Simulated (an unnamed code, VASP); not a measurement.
## Y in VASP and in the unnamed code

```
Y
1.0
     3.53813    0.00000    0.00000
    -1.76906    3.06411    0.00000
     0.00000    0.00000   11.38469
Y
4
Direct
  0.00000 0.00000 0.00000
  0.33333 0.66667 0.25000
  0.00000 0.00000 0.50000
  0.66667 0.33333 0.75000
```

Alike in both runs: functional PBEsol; k mesh 15 × 15 × 4; occupations gaussian, width 0.1 eV; no spin polarisation.

The unnamed code relaxed the structure, and its values are those at the end. VASP's run is a single point on that final structure, the one shown.

```csv
,VASP,unnamed code
version,VASP 6.6.1,unnamed code
potentials or method,"VASP PAW PBE potentials, release 64 (Y_sv)","scalar-relativistic, plane waves, PAW"
plane-wave cutoff (eV),520,420
valence electrons in the cell,44,44
```

|  | VASP | unnamed code | unnamed code less VASP |
| --- | --- | --- | --- |
| gap on the k mesh at the Fermi level (eV) | none | none | - |
| pressure (GPa) | -0.2 | 0.0 | +0.15 |

VASP's potentials were made for PBE, not for PBEsol. A gap of «none» marks a metal or a gap that the smearing closes.

Cost of the runs:

- unnamed code: 46 s of wall time on 1 thread of an Arm Neoverse V2, started by `dft run input.yaml --threads 1 --pin off --max-ram 2560MiB --backend cpu --events-out ev --progress --plain --runs-dir out`.

Each run was timed once on a host shared with other jobs, which can slow it. The unnamed code's time covers its whole relaxation, of 4 steps. The unnamed code was a development build. These times show the scale of the cost.
